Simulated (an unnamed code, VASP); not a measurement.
## Na2BrF in VASP and in the unnamed code

File POSCAR:

```
Na2BrF
1.0
    1.8609783659      1.0744363605      6.0665095363
   -1.8609783659      1.0744363605      6.0665095363
    0.0000000000     -2.1488727211      6.0665095363
F Br Na
1 1 2
Direct
    1.0000000000      0.0000000000      0.0000000000
    0.5000000000      0.5000000000      0.5000000000
    0.2673367675      0.2673367675      0.2673367675
    0.7326632325      0.7326632325      0.7326632325
```

INCAR.step1

```
PREC     = Accurate       # precision mode
ENCUT    = 520            # plane-wave cutoff, eV
ISMEAR   = 0              # smearing method
SIGMA    = 0.01           # smearing width, eV
LREAL    = False          # projectors in reciprocal space
LASPH    = True           # aspherical terms in the spheres
NELM     = 80             # most SCF steps
NBANDS   = 22             # bands
GGA      = PE             # functional
ALGO     = Normal         # electronic algorithm
EDIFF    = 1E-4           # SCF threshold, eV
LWAVE    = True           # write WAVECAR
LCHARG   = False          # write CHGCAR
```

INCAR.step2

```
PREC     = Accurate       # precision mode
ENCUT    = 520            # plane-wave cutoff, eV
EDIFF    = 1E-6           # SCF threshold, eV
ISMEAR   = 0              # smearing method
SIGMA    = 0.01           # smearing width, eV
LREAL    = False          # projectors in reciprocal space
LASPH    = True           # aspherical terms in the spheres
NELM     = 80             # most SCF steps
ALGO     = Normal         # electronic algorithm
ISIF     = 2              # what is computed and relaxed
LWAVE    = False          # write WAVECAR
LCHARG   = False          # write CHGCAR
METAGGA  = R2SCAN         # meta-GGA
LMIXTAU  = True         
NBANDS   = 22             # bands
ISTART   = 1
```

KPOINTS

```
Automatic mesh
0
Gamma
  6 6 6
```

Input for the unnamed code:

```yaml
crystal:
  lattice:
    - [1.8609783659, 1.0744363605, 6.0665095363]
    - [-1.8609783659, 1.0744363605, 6.0665095363]
    - [0.0, -2.1488727211, 6.0665095363]
  atoms:
    - { symbol: F, position: [1.0, 0.0, 0.0] }
    - { symbol: Br, position: [0.5, 0.5, 0.5] }
    - { symbol: Na, position: [0.2673367675, 0.2673367675, 0.2673367675] }
    - { symbol: Na, position: [0.7326632325, 0.7326632325, 0.7326632325] }
kpoints:
  mp_grid: { grid: [6, 6, 6] }
hamiltonian:
  xc: r2scan
  pseudopotentials: { paw: { folder: soft_1 } }
scf:
  occupations: { method: fixed }
  n_extra_bands: 5
output:
  forces: true
  stress: true
  eigenvalues: true
```

Alike in both runs: task single point; functional r2SCAN; k mesh 6 × 6 × 6; no spin polarisation.

|  | VASP | unnamed code |
| --- | --- | --- |
| version | VASP 6.6.1 | unnamed code |
| potentials or method | VASP PAW PBE potentials, release 64 (F, Br, Na_pv) | plane waves, PAW |
| plane-wave cutoff (eV) | 520 | 500 |
| occupations | gaussian, width 0.01 eV | fixed |
| valence electrons in the cell | 28 | 32 |

|  | VASP | unnamed code | unnamed code less VASP |
| --- | --- | --- | --- |
| gap on the k mesh at the Fermi level (eV) | 3.89 | 3.86 | -0.028 |
| pressure (GPa) | 0.7 | 1.1 | +0.33 |
| traceless stress, the component that is largest in VASP (GPa) | -0.05 | -0.05 | +0.006 |
| rms of the force components (eV/Å) | 0.016 | 0.017 | +0.0013 |

VASP's potentials were made for PBE, not for r2SCAN. Atom by atom the forces differ by 0.001 eV/Å (rms over components). VASP's potentials hold 28 valence electrons a cell and the unnamed code's 32, so a difference there can come from the potentials and not from the codes.

Run times:

|  | VASP | unnamed code |
| --- | --- | --- |
| wall time | not given | 1.6 s |
| run on | 1 core | 2 threads |
| processor | Intel Xeon Platinum 8488C (Sapphire Rapids) | AMD EPYC 9R45 (Zen 5) |
| launch command | `mpirun -np 1 vasp_std > vasp.out` | `dft run input.yaml --threads 2 --pin off --max-ram 2764MiB --backend cpu --events-out ev --progress --plain --runs-dir out` |

Each run was timed once on a shared host, so it is rough. A time includes anything else that the run computed. The unnamed code was a development build.
